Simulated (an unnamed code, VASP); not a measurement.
# Two plane-wave programs on MnSiO

File INCAR:

```
SYSTEM = MnSiO
PREC = Accurate
ENCUT = 600
EDIFF = 1E-7
ISMEAR = 0
SIGMA = 0.2
LREAL = .FALSE.
LASPH = .TRUE.
NELM = 150
ALGO = Normal
ISIF = 3
LWAVE = .FALSE.
LCHARG = .FALSE.
ISPIN = 2
MAGMOM = 4 4 0 0 0 0
LORBIT = 11
LMAXMIX = 4
GGA = PE
IBRION = 2
NSW = 36
EDIFFG = -0.08
```

KPOINTS

```
regular mesh
0
G
  4 4 5
  0 0 0
```

POSCAR

```
MnSiO
1.0
    4.7878828600      0.0000000000      0.0000000000
    0.0000000000      4.7878828600      0.0000000000
    0.0000000000      0.0000000000      3.5494512800
Mn Si O
2 2 2
Direct
    0.5000000000      0.0000000000      0.1581736200
    0.0000000000      0.5000000000      0.8418263800
    0.0000000000      0.0000000000      0.5000000000
    0.5000000000      0.5000000000      0.5000000000
    0.5000000000      0.0000000000      0.6587085200
    0.0000000000      0.5000000000      0.3412914800
```

Input for the unnamed code:

```yaml
crystal:
  lattice:
    - [4.78788286, 0.0, 0.0]
    - [0.0, 4.78788286, 0.0]
    - [0.0, 0.0, 3.54945128]
  atoms:
    - { symbol: Mn, position: [0.5, 0.0, 0.15817362], spin: 4.0 }
    - { symbol: Mn, position: [0.0, 0.5, 0.84182638], spin: 4.0 }
    - { symbol: Si, position: [0.0, 0.0, 0.5] }
    - { symbol: Si, position: [0.5, 0.5, 0.5] }
    - { symbol: O, position: [0.5, 0.0, 0.65870852] }
    - { symbol: O, position: [0.0, 0.5, 0.34129148] }
basis:
  ecutwfc: 420
kpoints:
  mp_grid: { grid: [4, 4, 5] }
hamiltonian:
  xc: pbe
scf:
  occupations: { method: gaussian, width: 0.2 }
  lower_state_search: "off"
output:
  forces: true
  stress: true
  eigenvalues: true
  populations: true
magnetization:
  spin_polarized: true
relax:
  adjacent_minimum: "off"
  f_tol: 0.08
  max_steps: 16
  cell: { stress_tol: 0.8 }
```

Alike in both runs: task relaxation of cell and atoms; functional PBE; k mesh 4 × 4 × 5; occupations gaussian, width 0.2 eV; collinear spin.

```csv
,VASP,unnamed code
version,VASP 6.6.1,unnamed code
potentials or method,"VASP PAW PBE potentials, release 64 (Mn_pv, Si, O)","scalar-relativistic, plane waves, PAW"
plane-wave cutoff (eV),600,420
valence electrons in the cell,46,50
```

|  | VASP | unnamed code | unnamed code less VASP |
| --- | --- | --- | --- |
| gap on the k mesh at the Fermi level, each at its own relaxed structure (eV) | none | none | - |
| net moment per atom (μB) | 1.07 | 0.53 | -0.543 |
| size of the moment on the site where the two differ most (μB) | 3.29 | 1.22 | -2.066 |
| relaxed volume (Å³/atom) | 13.01 | 13.71 | +0.702 |
| relaxed length of the cell vector where the two differ most in proportion (Å) | 3.888 | 3.517 | -0.3719 |

The net moments are unlike, so the other rows may belong to different states. Site moments also hang on the region over which each program counts them. A gap of «none» marks a metal or a gap that the smearing closes. VASP's potentials hold 46 valence electrons a cell and the unnamed code's 50, so a difference there can come from the potentials and not from the codes.

Cost of the runs:

- unnamed code: 148 s of wall time on 1 thread of an Intel Xeon at 2.7 GHz, started by `dft run input.yaml --threads 1 --pin off --max-ram 2560MiB --backend cpu --events-out ev --progress --plain --runs-dir out`.

Each time is that of a single run on a shared host, so it is rough. The unnamed code's time covers its whole relaxation, of 12 steps. The unnamed code was a development build.
